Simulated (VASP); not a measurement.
Set up this calculation in VASP 6.6.1, as the native input.

* Task: single point
* Functional: PBE
* Potentials or basis: VASP PAW PBE potentials, release 64 (Si, Br)
* Cutoff: 500 eV
* k mesh: 8 × 8 × 8
* Occupations: gaussian, width 0.1 eV
* Spin: no spin polarisation
* Dipole correction: no
* Further INCAR settings: ALGO = Normal; EDIFF = 1e-06; NBANDS = 24

The structure of Si2Br lies in POSCAR:

```
Si2Br
1.0
    0.0000000000      3.8728948452      3.8728948452
    3.8728948452      0.0000000000      3.8728948452
    3.8728948452      3.8728948452      0.0000000000
Si Br
4 2
Direct
    0.6250000000      0.6250000000      0.1250000000
    0.6250000000      0.1250000000      0.6250000000
    0.6250000000      0.6250000000      0.6250000000
    0.1250000000      0.6250000000      0.6250000000
    0.2500000000      0.2500000000      0.2500000000
    0.0000000000      0.0000000000      0.0000000000
```

The cell was generated, and may not be a known phase.

These files were run (other wordings do the same):

INCAR

```
PREC = Accurate ; ENCUT = 500
EDIFF = 1E-6 ; ISMEAR = 0
SIGMA = 0.1 ; LREAL = F
LASPH = T ; NELM = 120
ALGO = Normal ; ISIF = 2
LWAVE = F ; LCHARG = F
GGA = PE ; NBANDS = 24
GGA_COMPAT = F
```

KPOINTS

```
regular mesh
0
Gamma
  8 8 8
```

Potentials or basis: VASP PAW PBE potentials, release 64 (Si, Br).

Run with:

```console
$ cat potpaw_PBE.64/Si/POTCAR potpaw_PBE.64/Br/POTCAR > POTCAR
$ mpirun -np 1 vasp_std > vasp.out
```

It gave:

- Pressure: 0.0 GPa
- Band gap on the k mesh: zero (bands 15 and 16 overlap by 1.31 eV)

Run time: 73 s on 1 thread of Intel Xeon 8481C (shared host), peak memory 0.25 GiB.
